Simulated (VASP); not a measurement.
# ZnSe2 (Pa-3) in VASP: vibrations by perturbation theory with PBEsol

Aim: the vibrations by perturbation theory of ZnSe2 with PBEsol.

All numbers are computed with VASP 6.6.1; they aren't measurements. Logs are shortened: lines on timing, memory, paths and dates and some standing lists are left out, and cuts for length are marked.

## Step 1: The cell of the first run

The structure is cubic, space group Pa-3 (No. 205). The conventional cell has a = 6.239 Å, b = 6.239 Å, c = 6.239 Å, α = 90.00°, β = 90.00°, γ = 90.00°. Within 3.5 Å of Zn (site symmetry -3) lie 6 Se at 2.62 Å. Se (site symmetry 3) has 1 Se at 2.38 Å and 3 Zn at 2.62 Å within 3.1 Å.

## Step 2: Vibrations by perturbation theory, PBEsol

File INCAR:

```
PREC = Accurate ; ENCUT = 520
EDIFF = 1E-8 ; ISMEAR = 0
SIGMA = 0.01 ; LREAL = False
LASPH = True ; NELM = 80
ALGO = Normal ; ISIF = 2
LWAVE = False ; LCHARG = True
GGA = PS ; NBANDS = 60
IBRION = 8 ; NSW = 1
LEPSILON = True ; KPAR = 4
```

File KPOINTS:

```
Automatic mesh
0
Gamma
  4 4 4
```

File POSCAR:

```
ZnSe2
1.0
    6.2388487578      0.0000000000      0.0000000000
    0.0000000000      6.2388487578      0.0000000000
    0.0000000000      0.0000000000      6.2388487578
Zn Se
4 8
Direct
    0.5000000000      0.5000000000      0.0000000000
    0.5000000000      0.0000000000      0.5000000000
    0.0000000000      0.5000000000      0.5000000000
    0.0000000000      0.0000000000      0.0000000000
    0.1099664771      0.8900335229      0.3900335229
    0.8900335229      0.3900335229      0.1099664771
    0.3900335229      0.1099664771      0.8900335229
    0.6099664771      0.6099664771      0.6099664771
    0.8900335229      0.1099664771      0.6099664771
    0.1099664771      0.6099664771      0.8900335229
    0.6099664771      0.8900335229      0.1099664771
    0.3900335229      0.3900335229      0.3900335229
```

Potentials or basis: VASP PAW PBE potentials, release 64 (Zn, Se).

Started as:

```sh
cat potpaw_PBE.64/Zn/POTCAR potpaw_PBE.64/Se/POTCAR > POTCAR
mpirun -np 4 vasp_std > vasp.out
```

OUTCAR:

```text
PREC = Accurate
   ENCUT = 520
   EDIFF = 1E-8
   ISMEAR = 0
   LREAL = False
   LASPH = True
   NELM = 80
   ISIF = 2
   GGA = PS
   IBRION = 8
   NSW = 1
   LEPSILON = True

 ion  position               nearest neighbor table
   1  0.500  0.500  0.000-   6 2.62   7 2.62   8 2.62  10 2.62  11 2.62  12 2.62
   2  0.500  0.000  0.500-   5 2.62   7 2.62   8 2.62   9 2.62  11 2.62  12 2.62
   3  0.000  0.500  0.500-   5 2.62   6 2.62   8 2.62   9 2.62  10 2.62  12 2.62
   4  0.000  0.000  0.000-   5 2.62   6 2.62   7 2.62   9 2.62  10 2.62  11 2.62
   5  0.110  0.890  0.390-   9 2.38   3 2.62   4 2.62   2 2.62
   6  0.890  0.390  0.110-  10 2.38   3 2.62   4 2.62   1 2.62
   7  0.390  0.110  0.890-  11 2.38   2 2.62   4 2.62   1 2.62
   8  0.610  0.610  0.610-  12 2.38   2 2.62   3 2.62   1 2.62
   9  0.890  0.110  0.610-   5 2.38   3 2.62   4 2.62   2 2.62
  10  0.110  0.610  0.890-   6 2.38   3 2.62   4 2.62   1 2.62
  11  0.610  0.890  0.110-   7 2.38   2 2.62   4 2.62   1 2.62
  12  0.390  0.390  0.390-   8 2.38   2 2.62   3 2.62   1 2.62

  LATTYP: Found a simple cubic cell.
 ALAT       =     6.2388487578

  Lattice vectors:

 A1 = (   6.2388487578,   0.0000000000,   0.0000000000)
 A2 = (   0.0000000000,   6.2388487578,   0.0000000000)
 A3 = (   0.0000000000,   0.0000000000,   6.2388487578)

Analysis of symmetry for initial positions (statically):
[... 1072 lines left out ...]
  5X    -0.023741   -0.084995    0.011764    1.360318    0.364589    0.473541    0.069541    0.168975   -0.001279    0.107522   -0.176598    0.229437   -7.479021    2.125387    2.124860    0.221195    0.118349    0.245971    0.732123    0.247746   -0.074842    0.727404    0.082020   -0.113564    3.457151   -2.692084   -2.689409   -0.059677    0.028077   -0.173913    0.441579   -0.173429    0.002574    0.445604   -0.008038   -0.035141
  5Y     0.011764   -0.023741    0.084995    0.229437    0.107522    0.176598    0.473541    1.360318   -0.364589   -0.001279    0.069541   -0.168975    2.124860   -7.479021   -2.125387   -0.113564    0.727404   -0.082020    0.245971    0.221195   -0.118349   -0.074842    0.732123   -0.247746   -2.689409    3.457151    2.692084   -0.035141    0.445604    0.008038   -0.173913   -0.059677   -0.028077    0.002574    0.441579    0.173429
  5Z    -0.084995   -0.011764   -0.023741    0.168975    0.001279    0.069541   -0.176598   -0.229437    0.107522    0.364589   -0.473541    1.360318    2.125387   -2.124860   -7.479021    0.247746    0.074842    0.732123    0.082020    0.113564    0.727404    0.118349   -0.245971    0.221195   -2.692084    2.689409    3.457151   -0.173429   -0.002574    0.441579   -0.008038    0.035141    0.445604    0.028077    0.173913   -0.059677
  6X     1.360318   -0.364589    0.473541   -0.023741    0.084995    0.011764    0.107522    0.176598    0.229437    0.069541   -0.168975   -0.001279    0.221195   -0.118349    0.245971   -7.479021   -2.125387    2.124860    0.727404   -0.082020   -0.113564    0.732123   -0.247746   -0.074842   -0.059677   -0.028077   -0.173913    3.457151    2.692084   -2.689409    0.445604    0.008038   -0.035141    0.441579    0.173429    0.002574
  6Y    -0.229437    0.107522   -0.176598   -0.011764   -0.023741   -0.084995    0.001279    0.069541    0.168975   -0.473541    1.360318    0.364589    0.113564    0.727404    0.082020   -2.124860   -7.479021    2.125387    0.074842    0.732123    0.247746   -0.245971    0.221195    0.118349    0.035141    0.445604   -0.008038    2.689409    3.457151   -2.692084   -0.002574    0.441579   -0.173429    0.173913   -0.059677    0.028077
[... 5 lines left out ...]
  8Y     0.001279    0.069541   -0.168975   -0.473541    1.360318   -0.364589   -0.229437    0.107522    0.176598   -0.011764   -0.023741    0.084995    0.074842    0.732123   -0.247746   -0.245971    0.221195   -0.118349    0.113564    0.727404   -0.082020   -2.124860   -7.479021   -2.125387   -0.002574    0.441579    0.173429    0.173913   -0.059677   -0.028077    0.035141    0.445604    0.008038    2.689409    3.457151    2.692084
  8Z    -0.364589   -0.473541    1.360318    0.176598   -0.229437    0.107522   -0.168975    0.001279    0.069541    0.084995   -0.011764   -0.023741   -0.118349   -0.245971    0.221195   -0.082020    0.113564    0.727404   -0.247746    0.074842    0.732123   -2.125387   -2.124860   -7.479021   -0.028077    0.173913   -0.059677    0.008038    0.035141    0.445604    0.173429   -0.002574    0.441579    2.692084    2.689409    3.457151
  9X    -0.023741   -0.084995    0.011764    1.360318    0.364589    0.473541    0.069541    0.168975   -0.001279    0.107522   -0.176598    0.229437    3.457151   -2.692084   -2.689409   -0.059677    0.028077   -0.173913    0.441579   -0.173429    0.002574    0.445604   -0.008038   -0.035141   -7.479021    2.125387    2.124860    0.221195    0.118349    0.245971    0.732123    0.247746   -0.074842    0.727404    0.082020   -0.113564
  9Y     0.011764   -0.023741    0.084995    0.229437    0.107522    0.176598    0.473541    1.360318   -0.364589   -0.001279    0.069541   -0.168975   -2.689409    3.457151    2.692084   -0.035141    0.445604    0.008038   -0.173913   -0.059677   -0.028077    0.002574    0.441579    0.173429    2.124860   -7.479021   -2.125387   -0.113564    0.727404   -0.082020    0.245971    0.221195   -0.118349   -0.074842    0.732123   -0.247746
  9Z    -0.084995   -0.011764   -0.023741    0.168975    0.001279    0.069541   -0.176598   -0.229437    0.107522    0.364589   -0.473541    1.360318   -2.692084    2.689409    3.457151   -0.173429   -0.002574    0.441579   -0.008038    0.035141    0.445604    0.028077    0.173913   -0.059677    2.125387   -2.124860   -7.479021    0.247746    0.074842    0.732123    0.082020    0.113564    0.727404    0.118349   -0.245971    0.221195
 10X     1.360318   -0.364589    0.473541   -0.023741    0.084995    0.011764    0.107522    0.176598    0.229437    0.069541   -0.168975   -0.001279   -0.059677   -0.028077   -0.173913    3.457151    2.692084   -2.689409    0.445604    0.008038   -0.035141    0.441579    0.173429    0.002574    0.221195   -0.118349    0.245971   -7.479021   -2.125387    2.124860    0.727404   -0.082020   -0.113564    0.732123   -0.247746   -0.074842
 10Y    -0.229437    0.107522   -0.176598   -0.011764   -0.023741   -0.084995    0.001279    0.069541    0.168975   -0.473541    1.360318    0.364589    0.035141    0.445604   -0.008038    2.689409    3.457151   -2.692084   -0.002574    0.441579   -0.173429    0.173913   -0.059677    0.028077    0.113564    0.727404    0.082020   -2.124860   -7.479021    2.125387    0.074842    0.732123    0.247746   -0.245971    0.221195    0.118349
 10Z     0.168975   -0.001279    0.069541   -0.084995    0.011764   -0.023741    0.364589    0.473541    1.360318   -0.176598    0.229437    0.107522   -0.173429    0.002574    0.441579   -2.692084   -2.689409    3.457151    0.028077   -0.173913   -0.059677   -0.008038   -0.035141    0.445604    0.247746   -0.074842    0.732123    2.125387    2.124860   -7.479021    0.118349    0.245971    0.221195    0.082020   -0.113564    0.727404
 11X     0.069541    0.168975    0.001279    0.107522   -0.176598   -0.229437   -0.023741   -0.084995   -0.011764    1.360318    0.364589   -0.473541    0.441579   -0.173429   -0.002574    0.445604   -0.008038    0.035141    3.457151   -2.692084    2.689409   -0.059677    0.028077    0.173913    0.732123    0.247746    0.074842    0.727404    0.082020    0.113564   -7.479021    2.125387   -2.124860    0.221195    0.118349   -0.245971
 11Y     0.473541    1.360318    0.364589   -0.001279    0.069541    0.168975    0.011764   -0.023741   -0.084995    0.229437    0.107522   -0.176598   -0.173913   -0.059677    0.028077    0.002574    0.441579   -0.173429   -2.689409    3.457151   -2.692084   -0.035141    0.445604   -0.008038    0.245971    0.221195    0.118349   -0.074842    0.732123    0.247746    2.124860   -7.479021    2.125387   -0.113564    0.727404    0.082020
 11Z     0.176598    0.229437    0.107522   -0.364589    0.473541    1.360318    0.084995    0.011764   -0.023741   -0.168975   -0.001279    0.069541    0.008038   -0.035141    0.445604   -0.028077   -0.173913   -0.059677    2.692084   -2.689409    3.457151    0.173429    0.002574    0.441579   -0.082020   -0.113564    0.727404   -0.118349    0.245971    0.221195   -2.125387    2.124860   -7.479021   -0.247746   -0.074842    0.732123
 12X     0.107522    0.176598   -0.229437    0.069541   -0.168975    0.001279    1.360318   -0.364589   -0.473541   -0.023741    0.084995   -0.011764    0.445604    0.008038    0.035141    0.441579    0.173429   -0.002574   -0.059677   -0.028077    0.173913    3.457151    2.692084    2.689409    0.727404   -0.082020    0.113564    0.732123   -0.247746    0.074842    0.221195   -0.118349   -0.245971   -7.479021   -2.125387   -2.124860
 12Y     0.001279    0.069541   -0.168975   -0.473541    1.360318   -0.364589   -0.229437    0.107522    0.176598   -0.011764   -0.023741    0.084995   -0.002574    0.441579    0.173429    0.173913   -0.059677   -0.028077    0.035141    0.445604    0.008038    2.689409    3.457151    2.692084    0.074842    0.732123   -0.247746   -0.245971    0.221195   -0.118349    0.113564    0.727404   -0.082020   -2.124860   -7.479021   -2.125387
 12Z    -0.364589   -0.473541    1.360318    0.176598   -0.229437    0.107522   -0.168975    0.001279    0.069541    0.084995   -0.011764   -0.023741   -0.028077    0.173913   -0.059677    0.008038    0.035141    0.445604    0.173429   -0.002574    0.441579    2.692084    2.689409    3.457151   -0.118349   -0.245971    0.221195   -0.082020    0.113564    0.727404   -0.247746    0.074842    0.732123   -2.125387   -2.124860   -7.479021

 Eigenvectors and eigenvalues of the dynamical matrix
   1 f  =    8.014841 THz    50.358730 2PiTHz  267.346314 cm-1    33.146704 meV
   2 f  =    8.014841 THz    50.358730 2PiTHz  267.346314 cm-1    33.146704 meV
   3 f  =    8.014841 THz    50.358730 2PiTHz  267.346314 cm-1    33.146704 meV
   4 f  =    7.871439 THz    49.457710 2PiTHz  262.562944 cm-1    32.553641 meV
   5 f  =    4.971691 THz    31.238054 2PiTHz  165.837750 cm-1    20.561251 meV
   6 f  =    4.971691 THz    31.238054 2PiTHz  165.837750 cm-1    20.561251 meV
[... 25 lines left out ...]
  32 f  =    1.470431 THz     9.238993 2PiTHz   49.048313 cm-1     6.081213 meV
  33 f  =    1.470431 THz     9.238993 2PiTHz   49.048313 cm-1     6.081213 meV
  34 f/i=    0.047964 THz     0.301369 2PiTHz    1.599920 cm-1     0.198365 meV
  35 f/i=    0.047964 THz     0.301369 2PiTHz    1.599920 cm-1     0.198365 meV
  36 f/i=    0.047964 THz     0.301369 2PiTHz    1.599920 cm-1     0.198365 meV

 MACROSCOPIC STATIC DIELECTRIC TENSOR IONIC CONTRIBUTION
 ------------------------------------------------------
           9.533612     0.000000     0.000000
           0.000000     9.533612    -0.000000
           0.000000    -0.000000     9.533612
 ------------------------------------------------------

 ELASTIC MODULI CONTR FROM IONIC RELAXATION (kBar)
 Direction    XX          YY          ZZ          XY          YZ          ZX
 --------------------------------------------------------------------------------
 XX         -87.0948    -71.2884    -71.2884      0.0000     -0.0000      0.0000
 YY         -71.2884    -87.0948    -71.2884      0.0000      0.0000      0.0000
 ZZ         -71.2884    -71.2884    -87.0948     -0.0000     -0.0000      0.0000
 XY           0.0000      0.0000     -0.0000   -180.7105     -0.0000     -0.0000
 YZ          -0.0000     -0.0000     -0.0000     -0.0000   -180.7105     -0.0000
 ZX           0.0000      0.0000      0.0000     -0.0000      0.0000   -180.7105
 --------------------------------------------------------------------------------

 PIEZOELECTRIC TENSOR IONIC CONTR  for field in x, y, z        (C/m^2)
          XX          YY          ZZ          XY          YZ          ZX
  --------------------------------------------------------------------------------
  x    -0.00000    -0.00000    -0.00000     0.00000     0.00000    -0.00000
  y     0.00000     0.00000     0.00000     0.00000    -0.00000    -0.00000
  z     0.00000     0.00000     0.00000     0.00000     0.00000     0.00000
```

Run time: 26 min. Hardware: 4 MPI ranks of Intel Xeon Platinum 8259CL at 2.50GHz (Skylake/Cascade Lake), shared host; peak memory 1.2 GiB.

What came out:

```
Electronic dielectric tensor (diagonal)                 : 13.66
Born charges (mean of the diagonal)                     : Zn +3.03; Se -1.52 e
Highest phonon frequency at Γ, LO-TO splitting left out : 267 cm⁻¹
```

Phonon frequencies in cm⁻¹ (negative: imaginary):
```
              q point                                                                                                                          frequencies
(0.000, 0.000, 0.000)  -2 -2 -2 49 49 49 58 58 81 86 86 86 130 130 130 130 132 132 132 146 146 146 152 152 153 153 154 154 154 166 166 166 263 267 267 267
```

Electronic dielectric tensor:
```
13.66  0.00  0.00
 0.00 13.66  0.00
 0.00  0.00 13.66
```

Born effective charge tensors (e):
atom 1, Zn
```
 3.03 -0.09  0.27
 0.27  3.03  0.09
-0.09 -0.27  3.03
```
atom 2, Zn
```
 3.03  0.09  0.27
-0.27  3.03 -0.09
-0.09  0.27  3.03
```
atom 3, Zn
```
 3.03 -0.09 -0.27
 0.27  3.03 -0.09
 0.09  0.27  3.03
```
atom 4, Zn
```
 3.03  0.09 -0.27
-0.27  3.03  0.09
 0.09 -0.27  3.03
```
atom 5, Se
```
-1.52 -0.42 -0.42
-0.42 -1.52  0.42
-0.42  0.42 -1.52
```
atom 6, Se
```
-1.52  0.42 -0.42
 0.42 -1.52 -0.42
-0.42 -0.42 -1.52
```
atom 7, Se
```
-1.52 -0.42  0.42
-0.42 -1.52 -0.42
 0.42 -0.42 -1.52
```
atom 8, Se
```
-1.52  0.42  0.42
 0.42 -1.52  0.42
 0.42  0.42 -1.52
```
atom 9, Se
```
-1.52 -0.42 -0.42
-0.42 -1.52  0.42
-0.42  0.42 -1.52
```
atom 10, Se
```
-1.52  0.42 -0.42
 0.42 -1.52 -0.42
-0.42 -0.42 -1.52
```
atom 11, Se
```
-1.52 -0.42  0.42
-0.42 -1.52 -0.42
 0.42 -0.42 -1.52
```
atom 12, Se
```
-1.52  0.42  0.42
 0.42 -1.52  0.42
 0.42  0.42 -1.52
```
